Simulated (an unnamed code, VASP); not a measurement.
# One calculation of VN2, two programs

Contents of INCAR:

```
SYSTEM = VN2
ALGO     = Fast           ! electronic algorithm
EDIFF    = 1E-7           ! SCF threshold, eV
ENCUT    = 520            ! plane-wave cutoff, eV
GGA      = PS             ! functional
ISIF     = 2              ! what is computed and relaxed
ISMEAR   = 0              ! smearing method
LASPH    = .True.         ! aspherical terms in the spheres
LCHARG   = .False.        ! write CHGCAR
LREAL    = .False.        ! projectors in reciprocal space
LWAVE    = .False.        ! write WAVECAR
NBANDS   = 32             ! bands
NELM     = 100            ! most SCF steps
PREC     = Accurate       ! precision mode
SIGMA    = 0.1            ! smearing width, eV
```

Contents of KPOINTS:

```
k-points
0
Gamma
  12 12 12
  0 0 0
```

The input POSCAR:

```
VN2
1.0
   -2.1507500000      2.1507500000      2.4913500000
    2.1507500000     -2.1507500000      2.4913500000
    2.1507500000      2.1507500000     -2.4913500000
V N
2 4
Direct
    0.1151000000      0.6151000000      0.7302000000
    0.7500000000      0.7500000000      0.0000000000
    0.2500000000      0.2500000000      0.0000000000
    0.6151000000      0.8849000000      0.5000000000
    0.8849000000      0.3849000000      0.2698000000
    0.3849000000      0.1151000000      0.5000000000
```

Input for the unnamed code:

```yaml
crystal:
  lattice:
    - [-2.15075, 2.15075, 2.49135]
    - [2.15075, -2.15075, 2.49135]
    - [2.15075, 2.15075, -2.49135]
  atoms:
    - { symbol: V, position: [0.1151, 0.6151, 0.7302] }
    - { symbol: V, position: [0.75, 0.75, 0.0] }
    - { symbol: "N", position: [0.25, 0.25, 0.0] }
    - { symbol: "N", position: [0.6151, 0.8849, 0.5] }
    - { symbol: "N", position: [0.8849, 0.3849, 0.2698] }
    - { symbol: "N", position: [0.3849, 0.1151, 0.5] }
basis:
  ecutwfc: 420
kpoints:
  mp_grid: { grid: [12, 12, 12] }
hamiltonian:
  xc: pbesol
scf:
  occupations: { method: gaussian, width: 0.1 }
  max_iter: 95
output:
  forces: true
  stress: true
  eigenvalues: true
```

Change from the starting cell: input fault: two atoms' positions swapped.

Alike in both runs: task single point; functional PBEsol; k mesh 12 × 12 × 12; occupations gaussian, width 0.1 eV; no spin polarisation.

|  | VASP | unnamed code |
| --- | --- | --- |
| version | VASP 6.6.1 | unnamed code |
| potentials or method | VASP PAW PBE potentials, release 64 (V_sv, N), cutoff 520 eV | scalar-relativistic, plane waves, PAW |
| valence electrons in the cell | 46 | 46 |

```csv
,VASP,unnamed code,unnamed code less VASP
gap on the k mesh at the Fermi level (eV),none,none,-
rms of the force components (eV/Å),6.562,5.805,-0.7566
```

VASP's potentials were made for PBE, not for PBEsol. Atom by atom the forces differ by 0.778 eV/Å (rms over components). A gap of «none» marks a metal or a gap that the smearing closes.

Cost of the runs:

- unnamed code: 131 s of wall time on 1 thread of an Intel Xeon at 2.5 GHz (Skylake/Cascade Lake), started by `dft run input.yaml --threads 1 --pin off --max-ram 2560MiB --backend cpu --events-out ev --progress --plain --runs-dir out`.

Each time is that of a single run on a shared host, so it is rough. A run may also have computed things that aren't shown. The unnamed code was a development build.
